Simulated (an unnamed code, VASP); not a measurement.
**One calculation of Au, two programs**

File POSCAR:

```
Au
1.0
    0.0000000000      2.0350000000      2.0350000000
    2.0350000000      0.0000000000      2.0350000000
    2.0350000000      2.0350000000      0.0000000000
Au
1
Direct
    0.0000000000      0.0000000000      0.0000000000
```

Contents of INCAR.step1:

```
SYSTEM = Au
PREC     = Accurate       ! precision mode
ENCUT    = 520            ! plane-wave cutoff, eV
EDIFF    = 1E-5           ! SCF threshold, eV
ISMEAR   = -1             ! smearing method
SIGMA    = 0.05           ! smearing width, eV
LREAL    = .False.        ! projectors in reciprocal space
LASPH    = .True.         ! aspherical terms in the spheres
NELM     = 80             ! most SCF steps
ALGO     = Normal         ! electronic algorithm
ISIF     = 2              ! what is computed and relaxed
LWAVE    = .True.         ! write WAVECAR
NBANDS   = 12             ! bands
GGA      = PE             ! functional
```

Contents of INCAR.step2:

```
SYSTEM = Au
PREC     = Accurate       ! precision mode
ENCUT    = 520            ! plane-wave cutoff, eV
EDIFF    = 1E-7           ! SCF threshold, eV
ISMEAR   = -1             ! smearing method
SIGMA    = 0.05           ! smearing width, eV
LREAL    = .False.        ! projectors in reciprocal space
LASPH    = .True.         ! aspherical terms in the spheres
NELM     = 80             ! most SCF steps
ALGO     = Normal         ! electronic algorithm
ISIF     = 2              ! what is computed and relaxed
LWAVE    = .False.        ! write WAVECAR
LCHARG   = .True.         ! write CHGCAR
GGA      = B3             ! functional
LHFCALC  = .True.         ! exact exchange
AEXX     = 0.2            ! exact-exchange fraction
AGGAX    = 0.72         
AGGAC    = 0.81         
ALDAC    = 0.19         
PRECFOCK = Normal       
LELF     = .True.         ! ELF
LVHAR    = .True.       
NBANDS   = 12             ! bands
ISTART   = 1
```

File KPOINTS:

```
Automatic mesh
0
Gamma
  6 6 6
  0 0 0
```

Contents of input.yaml:

```yaml
crystal:
  lattice:
    - [0.0, 2.035, 2.035]
    - [2.035, 0.0, 2.035]
    - [2.035, 2.035, 0.0]
  atoms:
    - { symbol: Au, position: [0.0, 0.0, 0.0] }
hamiltonian:
  xc: b3lyp
  pseudopotentials: { kind: paw }
kpoints:
  mp_grid: { grid: [6, 6, 6] }
scf:
  occupations: { method: fermi_dirac, width: 0.05 }
output:
  forces: true
  stress: true
  eigenvalues: true
  write_density: true
  write_potential: true
  elf: true
  volumetric_format: npy
```

Alike in both runs: task single point; functional B3LYP; k mesh 6 × 6 × 6; occupations fermi-dirac, width 0.05 eV; no spin polarisation.

|  | VASP | unnamed code |
| --- | --- | --- |
| version | VASP 6.6.1 | unnamed code |
| potentials or method | VASP PAW PBE potentials, release 64 (Au) | unnamed-code PAW |
| plane-wave cutoff (eV) | 520 | 420 |
| valence electrons in the cell | 11 | 19 |

The unnamed code gave:

```
gap on the k mesh at the Fermi level (eV) : none
pressure (GPa)                            : 19.1
```

Q: Which values does VASP return?

A: gap on the k mesh at the Fermi level (eV): none; pressure (GPa): 19.8.

VASP's potentials were made for PBE, not for B3LYP. A gap of «none» marks a metal or a gap that the smearing closes. The functional is the same, so the differences come from potentials, cutoffs and numerics. VASP's potentials hold 11 valence electrons a cell and the unnamed code's 19, so a difference there can come from the potentials and not from the codes.

The k mesh is coarse, so the values compare programs but aren't converged. Neither program's run includes spin-orbit coupling.

How long it took:

|  | VASP | unnamed code |
| --- | --- | --- |
| wall time | not given | 5.8 s |
| run on | 1 core | 2 threads |
| processor | AMD EPYC 9R45 (Zen 5) | Arm Neoverse V1 |
| launch command | `mpirun -np 1 vasp_std > vasp.out` | `dft run input.yaml --threads 2 --pin off --max-ram 5632MiB --backend cpu --events-out ev --progress --plain --runs-dir out` |

Each time is that of a single run on a shared host, so it is rough. A run may also have computed things that aren't shown. The unnamed code was a development build.
